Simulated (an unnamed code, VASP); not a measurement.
This is a calculation of CuO for the unnamed code.

The input input.yaml:

```yaml
crystal:
  lattice:
    - [0.0, 2.11656, 2.11656]
    - [2.11656, 0.0, 2.11656]
    - [2.11656, 2.11656, 0.0]
  atoms:
    - { symbol: Cu, position: [0.02949772, 0.02810087, 0.90802599] }
    - { symbol: O, position: [0.47050228, 0.47189913, 0.59197401] }
hamiltonian:
  xc: pbe
  pseudopotentials: { kind: paw }
kpoints:
  mp_grid: { grid: [15, 15, 15] }
scf:
  occupations: { method: fermi_dirac, width: 0.05 }
output:
  forces: true
  stress: true
  eigenvalues: true
```

Potentials or basis: unnamed-code PAW.

Launch:

```console
$ dft run input.yaml --threads 2 --pin off --max-ram 5632MiB --backend cpu --events-out ev --progress --plain --runs-dir out
```

Problem. Set up the same calculation for VASP 6.6.1. Potentials there: VASP PAW PBE potentials, release 64 (Cu_sv_GW, O).

Solution. As run (the cutoff follows the program's own potentials):

The input INCAR:

```
SYSTEM = CuO
PREC = Accurate ; ENCUT = 820
EDIFF = 1E-6 ; ISMEAR = -1
SIGMA = 0.05 ; LREAL = .False.
LASPH = .True. ; NELM = 120
ALGO = Normal ; ISIF = 2
LWAVE = .False. ; LCHARG = .False.
GGA = PE ; NBANDS = 20
GGA_COMPAT = .False.
```

File KPOINTS:

```
regular mesh
0
Gamma
  15 15 15
  0 0 0
```

The input POSCAR:

```
CuO
1.0
    0.0000000000      2.1165600000      2.1165600000
    2.1165600000      0.0000000000      2.1165600000
    2.1165600000      2.1165600000      0.0000000000
Cu O
1 1
Direct
    0.0294977200      0.0281008700      0.9080259900
    0.4705022800      0.4718991300      0.5919740100
```

Potentials or basis: VASP PAW PBE potentials, release 64 (Cu_sv_GW, O).

The run is started by

```sh
$ cat potpaw_PBE.64/Cu_sv_GW/POTCAR potpaw_PBE.64/O/POTCAR > POTCAR
$ mpirun -np 1 vasp_std > vasp.out
```

Both were run:

|  | VASP | unnamed code | unnamed code less VASP |
| --- | --- | --- | --- |
| gap on the k mesh at the Fermi level (eV) | none | none | - |
| pressure (GPa) | 17.9 | 18.5 | +0.54 |
| traceless stress, the component that is largest in VASP (GPa) | -4.31 | -4.25 | +0.067 |
| rms of the force components (eV/Å) | 0.552 | 0.539 | -0.0135 |

Atom by atom the forces differ by 0.014 eV/Å (rms over components). A gap of «none» marks a metal or a gap that the smearing closes.

Time and hardware:

|  | unnamed code | VASP |
| --- | --- | --- |
| wall time | 27 s | not given |
| run on | 2 threads | 1 core |
| processor | Arm Neoverse V1 | Intel Xeon 6975P-C (Granite Rapids) |
| launch command | `dft run input.yaml --threads 2 --pin off --max-ram 5632MiB --backend cpu --events-out ev --progress --plain --runs-dir out` | `mpirun -np 1 vasp_std > vasp.out` |

Each time is that of a single run on a host shared with other jobs, which can slow it. A run may also have computed things that aren't shown. The unnamed code was a development build.
